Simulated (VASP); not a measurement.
# F (Fd-3m) in VASP: further runs

F is run at these levels: LDA; tasks: single point.

All numbers are computed with VASP 6.6.1; they aren't measurements. Logs are shortened: lines on timing, memory, paths and dates and some standing lists are left out, and cuts for length are marked.

**1. The cell of the first run**

The structure is cubic, space group Fd-3m (No. 227). Conventional cell: a = 4.503 Å, b = 4.503 Å, c = 4.503 Å, α = 90.00°, β = 90.00°, γ = 90.00°. F (site symmetry -43m) has 4 F at 1.95 Å within 2.6 Å.

**2. Single point, LDA (11.41 Å³/atom)**

The input, INCAR:

```
SYSTEM = F
  PREC = Accurate
  ENCUT = 520
  EDIFF = 1E-7
  ISMEAR = -1
  SIGMA = 0.1
  LREAL = .FALSE.
  LASPH = .TRUE.
  NELM = 80
  ALGO = Normal
  ISIF = 2
  LWAVE = .FALSE.
  LCHARG = .TRUE.
  GGA = CA
  LELF = .TRUE.
  LVHAR = .TRUE.
  NBANDS = 14
```

The input, KPOINTS:

```
Automatic mesh
0
G
  14 14 14
  0 0 0
```

The input, POSCAR:

```
F
1.0
    0.0000000000      2.2514567126      2.2514567126
    2.2514567126      0.0000000000      2.2514567126
    2.2514567126      2.2514567126      0.0000000000
F
2
Direct
   -0.1250000000     -0.1250000000     -0.1250000000
    0.1250000000      0.1250000000      0.1250000000
```

Potentials or basis: VASP PAW LDA potentials, release 64 (F).

On the command line:

```
$ cat potpaw_LDA.64/F/POTCAR > POTCAR
$ mpirun -np 1 vasp_std > vasp.out
```

OUTCAR:

```text
SYSTEM = F
   PREC = Accurate
   ENCUT = 520
   EDIFF = 1E-7
   ISMEAR = -1
   LREAL = .FALSE.
   LASPH = .TRUE.
   NELM = 80
   ISIF = 2
   GGA = CA

 ion  position               nearest neighbor table
   1  0.875  0.875  0.875-
   2  0.125  0.125  0.125-

  LATTYP: Found a face centered cubic cell.
 ALAT       =     4.5029134252

  Lattice vectors:

 A1 = (   0.0000000000,   2.2514567126,   2.2514567126)
 A2 = (   2.2514567126,   0.0000000000,   2.2514567126)
 A3 = (   2.2514567126,   2.2514567126,   0.0000000000)

Analysis of symmetry for initial positions (statically):
=====================================================================
 Subroutine PRICEL returns:
 Original cell was already a primitive cell.

 Routine SETGRP: Setting up the symmetry group for a
 face centered cubic supercell.

 Subroutine GETGRP returns: Found 48 space group operations
 (whereof 12 operations were pure point group operations)
 out of a pool of 48 trial point group operations.

The static configuration has the point symmetry D_3d.
 The point group associated with its full space group is O_h .

Analysis of symmetry for dynamics (positions and initial velocities):
=====================================================================
 Subroutine PRICEL returns:
 Original cell was already a primitive cell.

 Routine SETGRP: Setting up the symmetry group for a
 face centered cubic supercell.

 Subroutine GETGRP returns: Found 48 space group operations
 (whereof 12 operations were pure point group operations)
 out of a pool of 48 trial point group operations.

The dynamic configuration has the point symmetry D_3d.
 The point group associated with its full space group is O_h .

 Subroutine INISYM returns: Found 48 space group operations
 (whereof 12 operations are pure point group operations),
 and found     1 'primitive' translations

----------------------------------------------------------------------------------------

                                     Primitive cell

  volume of cell :      22.8255

  direct lattice vectors                    reciprocal lattice vectors
     0.000000000  2.251456713  2.251456713    -0.222078442  0.222078442  0.222078442
     2.251456713  0.000000000  2.251456713     0.222078442 -0.222078442  0.222078442
     2.251456713  2.251456713  0.000000000     0.222078442  0.222078442 -0.222078442

  length of vectors
     3.184040618  3.184040618  3.184040618     0.384651146  0.384651146  0.384651146

  position of ions in fractional coordinates (direct lattice)
     0.875000000  0.875000000  0.875000000
     0.125000000  0.125000000  0.125000000

  ion indices of the primitive-cell ions
   primitive index   ion index
                 1           1
                 2           2

----------------------------------------------------------------------------------------

 KPOINTS: Automatic mesh

Automatic generation of k-mesh.
 Grid dimensions read from file:
 generate k-points for:   14   14   14

 Generating k-lattice:

  Cartesian coordinates                     Fractional coordinates (reciprocal lattice)
    -0.015862746  0.015862746  0.015862746     0.071428571  0.000000000  0.000000000
     0.015862746 -0.015862746  0.015862746     0.000000000  0.071428571  0.000000000
     0.015862746  0.015862746 -0.015862746     0.000000000  0.000000000  0.071428571

  Length of vectors
     0.027475082  0.027475082  0.027475082

  Shift w.r.t. Gamma in fractional coordinates (k-lattice)
     0.000000000  0.000000000  0.000000000

 Subroutine IBZKPT returns following result:
 ===========================================

 Found    104 irreducible k-points:

 Following reciprocal coordinates:
            Coordinates               Weight
  0.000000  0.000000  0.000000      1.000000
  0.071429  0.000000  0.000000      8.000000
  0.142857  0.000000  0.000000      8.000000
  0.214286  0.000000  0.000000      8.000000
  0.285714  0.000000  0.000000      8.000000
  0.357143  0.000000  0.000000      8.000000
[... 16 lines left out ...]
  0.214286  0.142857  0.000000     24.000000
  0.285714  0.142857  0.000000     24.000000
 [... further k-points ...]
   k-points           NKPTS =    104   k-points in BZ     NKDIM =    104   number of bands    NBANDS=     14
   number of dos      NEDOS =    301   number of ions     NIONS =      2
   total plane-waves  NPLWV =  13824
   dimension x,y,z NGX =    24 NGY =   24 NGZ =   24
   dimension x,y,z NGXF=    48 NGYF=   48 NGZF=   48
   ions per type =               2
   NGX,Y,Z   is equivalent  to a cutoff of  12.53, 12.53, 12.53 a.u.
   NGXF,Y,Z  is equivalent  to a cutoff of  25.06, 25.06, 25.06 a.u.
 SYSTEM =  F
   PREC   = accura    normal or accurate (medium, high low for compatibility)
   ISTART =      0    job   : 0-new  1-cont  2-samecut
   ICHARG =      2    charge: 1-file 2-atom 10-const
   ISPIN  =      1    spin polarized calculation?
   LNONCOLLINEAR =      F non collinear calculations
   LSORBIT =      F    spin-orbit coupling
   LASPH  =      T    aspherical Exc in radial PAW
   ENCUT  =  520.0 eV  38.22 Ry    6.18 a.u.   5.92  5.92  5.92*2*pi/ulx,y,z
   NELM   =     80;   NELMIN=  2; NELMDL= -5     # of ELM steps
   EDIFF  = 0.1E-06   stopping-criterion for ELM
   LREAL  =      F    real-space projection
   EDIFFG = 0.1E-05   stopping-criterion for IOM
   NSW    =      0    number of steps for IOM
   IBRION =     -1    ionic relax: 0-MD 1-quasi-New 2-CG
   NFREE  =      0    steps in history (QN), initial steepest desc. (CG)
   ISIF   =      2    stress and relaxation
   ISYM   =      2    0-nonsym 1-usesym 2-fastsym
   POTIM  = 0.5000    time-step for ionic-motion
   TEBEG  =    0.0;   TEEND  =   0.0 temperature during run
   PSTRESS=    0.0 pullay stress
   NELECT =      14.0000    total number of electrons
   NUPDOWN=      -1.0000    fix difference up-down
   EMIN   =  10.00;   EMAX   =-10.00  energy-range for DOS
   EFERMI =   0.00;   METHOD = LEGACY
   ISMEAR =    -1;   SIGMA  =   0.10  broadening in eV -4-tet -1-fermi 0-gaus
   EFERMI_NEDOS =   21; number of points for ismear=-14 and -15
   IALGO  =     38    algorithm
   IMIX   =      4    mixing-type and parameters
     AMIX     =   0.40;   BMIX     =  1.00
     AMIX_MAG =   1.60;   BMIX_MAG =  1.00
  volume/ion in A,a.u.               =      11.41        77.02
  Fermi-wavevector in a.u.,A,eV,Ry     =   1.390947  2.628509 26.323647  1.934734
  Thomas-Fermi vector in A             =   2.514833
   LORBIT       =      0    0 simple, 1 ext, 2 COOP (PROOUT), +10 PAW based schemes
   GGA     = CA    functional components
   LHFCALC =     F    Hartree Fock is set to
   AEXX    =    0.0000 exact exchange contribution
   IVDW    =     0    specifies the selected vdW correction
   LEPSILON=     F    determine dielectric tensor
   LRPA    =     F    only Hartree local field effects (RPA)
 non-spin polarized calculation
  energy-cutoff  :      520.00
  volume of cell :       22.83
 maximum number of plane-waves:       636
   NGX = 11   NGY = 11   NGZ = 11

 number of electron      14.0000027 magnetization

 Free energy of the ion-electron system (eV)
  ---------------------------------------------------
  ext. energy  EPLUGINS =         0.00000000
  ---------------------------------------------------
  free energy    TOTEN  =        -2.72781809 eV

  energy without entropy =       -2.59141822  energy(sigma->0) =       -2.65961816

 E-fermi :  -3.2167     XC(G=0): -10.0462

 val. band max:       -3.2224132183   @ k =  -0.3571   0.2857   0.1429
 cond. band min:      -3.2153332621   @ k =   0.4286   0.2857   0.0714
 fundamental gap:      0.0070799563
 Fermi energy:        -3.2166814771

 k-point     1 :       0.0000    0.0000    0.0000
  band No.  band energies     occupation
      1     -26.4534      2.00000
      2     -21.7531      2.00000
      3      -6.7077      2.00000
      4      -6.7077      2.00000
      5      -6.7077      2.00000
      6      -4.2911      1.99996
      7      -4.2911      1.99996
      8      -4.2911      1.99996
      9       6.4810      0.00000
     10      21.9243      0.00000
     11      21.9243      0.00000
     12      21.9243      0.00000
     13      23.2232      0.00000
     14      23.2232      0.00000

 k-point     2 :       0.0714    0.0000    0.0000
  band No.  band energies     occupation
      1     -26.4133      2.00000
      2     -21.8053      2.00000
      3      -6.7588      2.00000
      4      -6.7503      2.00000
      5      -6.7503      2.00000
      6      -4.2728      1.99995
      7      -4.2456      1.99993
      8      -4.2456      1.99993
      9       6.6386      0.00000
     10      20.9689      0.00000
     11      21.2928      0.00000
     12      21.2928      0.00000
     13      23.8755      0.00000
     14      23.8755      0.00000

 k-point     3 :       0.1429    0.0000    0.0000
  band No.  band energies     occupation
      1     -26.2967      2.00000
      2     -21.9552      2.00000
      3      -6.9122      2.00000
      4      -6.8616      2.00000
      5      -6.8616      2.00000
      6      -4.2008      1.99989
      7      -4.1267      1.99978
      8      -4.1267      1.99978
      9       7.0803      0.00000
     10      19.3554      0.00000
     11      20.4299      0.00000
     12      20.4299      0.00000
     13      24.2149      0.00000
     14      24.3735      0.00000
[... 324 lines left out ...]
 k-point    23 :       0.2143    0.1429    0.0000
  band No.  band energies     occupation
      1     -26.1021      2.00000
      2     -22.1988      2.00000
      3      -7.2748      2.00000
      4      -7.2324      2.00000
      5      -6.5184      2.00000
      6      -4.6478      2.00000
      7      -3.7549      1.99085
      8      -3.7472      1.99012
      9       7.7429      0.00000
     10      16.7574      0.00000
     11      20.6130      0.00000
     12      20.8538      0.00000
     13      23.4196      0.00000
     14      24.3714      0.00000

 k-point    24 :       0.2857    0.1429    0.0000
  band No.  band energies     occupation
      1     -25.9008      2.00000
      2     -22.4449      2.00000
      3      -7.5493      2.00000
      4      -7.3744      2.00000
      5      -6.5482      2.00000
      6      -4.5881      2.00000
      7      -3.6044      1.95940
      8      -3.5619      1.93857
      9       8.3768      0.00000
     10      15.7721      0.00000
     11      19.6073      0.00000
     12      20.2421      0.00000
     13      23.6470      0.00000
     14      25.0819      0.00000

 [... further k-points ...]
[... 5 lines left out ...]
  --------------------------------------------------------------------------------------
  -------------------------------------------------------------------------------------
  Total        1.1094302      1.1094302      1.1094302      0.0000000      0.0000000     -0.0000000
  in kB       77.8735108     77.8735108     77.8735108      0.0000000      0.0000000     -0.0000000
  external PRESSURE =      77.8735108 kB  Pullay stress =       0.0000000 kB

 VOLUME and BASIS-vectors are now :
 -----------------------------------------------------------------------------
  energy-cutoff  :      520.00
  volume of cell :       22.83
      direct lattice vectors                 reciprocal lattice vectors
     0.000000000  2.251456713  2.251456713    -0.222078442  0.222078442  0.222078442
     2.251456713  0.000000000  2.251456713     0.222078442 -0.222078442  0.222078442
     2.251456713  2.251456713  0.000000000     0.222078442  0.222078442 -0.222078442

 POSITION                                       TOTAL-FORCE (eV/Angst)
 -----------------------------------------------------------------------------------
      3.94005      3.94005      3.94005        -0.000000     -0.000000     -0.000000
      0.56286      0.56286      0.56286         0.000000      0.000000      0.000000
 -----------------------------------------------------------------------------------
    total drift:                                0.000000      0.000000      0.000000

  FREE ENERGIE OF THE ION-ELECTRON SYSTEM (eV)
  ---------------------------------------------------
  free  energy   TOTEN  =        -2.7278180940 eV

  energy  without entropy=       -2.5914182242  energy(sigma->0) =       -2.65961816
```

Run time: 9.8 s. Hardware: 1 thread of AMD EPYC 9R45 (Zen 5), shared host; peak memory 0.1 GiB.

What came out:

```yaml
Free_energy: -2.7278 eV
Pressure: 7.8 GPa
Band_gap_on_the_k_mesh: zero (bands 7 and 8 overlap by 1.48 eV)
```

Caveat: the cell stands under pressure.

**3. Single point, LDA**

The input, INCAR:

```
SYSTEM = F
  PREC = Accurate
  ENCUT = 520
  EDIFF = 1E-7
  ISMEAR = -1
  SIGMA = 0.1
  LREAL = .False.
  LASPH = .True.
  NELM = 80
  ALGO = Normal
  ISIF = 2
  LWAVE = .False.
  LCHARG = .False.
  NBANDS = 14
```

The input, KPOINTS:

```
regular mesh
0
Gamma
  14 14 14
  0 0 0
```

POSCAR is that of step 2.

Potentials or basis: VASP PAW LDA potentials, release 64 (F).

On the command line:

```
$ cat potpaw_LDA.64/F/POTCAR > POTCAR
$ mpirun -np 1 vasp_std > vasp.out
```

Wall time 11 s (1 thread of AMD EPYC 9R45 (Zen 5), shared host); peak memory 0.1 GiB.

Results (log left out):

```yaml
Free_energy: -2.7278 eV
Pressure: 7.8 GPa
Band_gap_on_the_k_mesh: zero (bands 7 and 8 overlap by 1.48 eV)
```

Levels at points of the mesh, in eV from the Fermi level:
| k point | band 4 | band 5 | band 6 | band 7 | band 8 | band 9 | band 10 | band 11 |
| --- | --- | --- | --- | --- | --- | --- | --- | --- |
| (0.00, 0.00, 0.00) | -3.49 | -3.49 | -1.07 | -1.07 | -1.07 | 9.70 | 25.14 | 25.14 |
| (0.50, 0.00, 0.00) | -4.15 | -4.15 | -0.37 | -0.37 | -0.22 | 13.76 | 16.33 | 21.75 |
| (0.50, 0.50, 0.00) | -4.92 | -2.51 | -2.51 | 0.41 | 0.41 | 14.49 | 14.49 | 23.54 |

Caveat: the cell stands under pressure.

**4. Single point, LDA (12.68 Å³/atom)**

This run uses another cell than the first one, of 12.68 Å³/atom.

The input, INCAR:

```
SYSTEM = F
  ALGO = Normal
  EDIFF = 1E-6
  ENCUT = 520
  GGA = CA
  ISIF = 2
  ISMEAR = -1
  LASPH = .TRUE.
  LCHARG = .FALSE.
  LREAL = .FALSE.
  LWAVE = .FALSE.
  NBANDS = 14
  NELM = 60
  PREC = Accurate
  SIGMA = 0.1
```

The input, KPOINTS:

```
k-points
0
G
  14 14 14
  0 0 0
```

The input, POSCAR:

```
F
1.0
    0.0000000000      2.3319331610      2.3319331610
    2.3319331610      0.0000000000      2.3319331610
    2.3319331610      2.3319331610      0.0000000000
F
2
Direct
   -0.1250000000     -0.1250000000     -0.1250000000
    0.1250000000      0.1250000000      0.1250000000
```

On the command line:

```
$ cat potpaw_LDA.64/F/POTCAR > POTCAR
$ mpirun -np 1 vasp_std > vasp.out
```

Wall time 16 s (1 thread of AMD EPYC 9R45 (Zen 5), shared host); peak memory 0.11 GiB.

It converged, with:

```yaml
Free_energy: -2.7879 eV
Pressure: -0.5 GPa
Band_gap_on_the_k_mesh: zero (bands 7 and 8 overlap by 1.24 eV)
```

Levels at points of the mesh, in eV from the Fermi level:
```
           k point  band 3  band 4  band 5  band 6  band 7  band 8  band 9  band 10  band 11  band 12
(0.00, 0.00, 0.00)   -3.02   -3.02   -3.02   -0.90   -0.90   -0.90    9.62    24.49    24.49    24.49
(0.50, 0.00, 0.00)   -4.06   -3.59   -3.59   -0.30   -0.30   -0.24   13.56    15.91    21.32    21.32
(0.50, 0.50, 0.00)   -4.24   -4.24   -2.19   -2.19    0.34    0.34   14.39    14.39    22.67    22.67
```

**5. Single point, LDA (12.68 Å³/atom)**

This run uses another cell than the first one, of 12.68 Å³/atom.

The input, INCAR:

```
SYSTEM = F
PREC     = Accurate       ! precision mode
ENCUT    = 520            ! plane-wave cutoff, eV
EDIFF    = 1E-6           ! SCF threshold, eV
ISMEAR   = -1             ! smearing method
SIGMA    = 0.1            ! smearing width, eV
LREAL    = .False.        ! projectors in reciprocal space
LASPH    = .True.         ! aspherical terms in the spheres
NELM     = 80             ! most SCF steps
ALGO     = Normal         ! electronic algorithm
ISIF     = 2              ! what is computed and relaxed
LWAVE    = .False.        ! write WAVECAR
LCHARG   = .True.         ! write CHGCAR
LELF     = .True.         ! ELF
LVHAR    = .True.       
NBANDS   = 14             ! bands
```

The input, KPOINTS:

```
Automatic mesh
0
Gamma
  14 14 14
  0 0 0
```

POSCAR is that of step 4.

On the command line:

```
$ cat potpaw_LDA.64/F/POTCAR > POTCAR
$ mpirun -np 1 vasp_std > vasp.out
```

It took 16 s on 1 thread of AMD EPYC 9R45 (Zen 5), shared host; peak memory 0.12 GiB.

Results (log left out):

* Free energy: -2.7879 eV
* Pressure: -0.5 GPa
* Band gap on the k mesh: zero (bands 7 and 8 overlap by 1.24 eV)

Levels at points of the mesh, in eV from the Fermi level:
```tsv
k point	band 4	band 5	band 6	band 7	band 8	band 9	band 10	band 11
(0.00, 0.00, 0.00)	-3.02	-3.02	-0.90	-0.90	-0.90	9.62	24.49	24.49
(0.50, 0.00, 0.00)	-3.59	-3.59	-0.30	-0.30	-0.24	13.56	15.91	21.32
(0.50, 0.50, 0.00)	-4.24	-2.19	-2.19	0.34	0.34	14.39	14.39	22.67
```

(Part 1 of 2 ends here.)
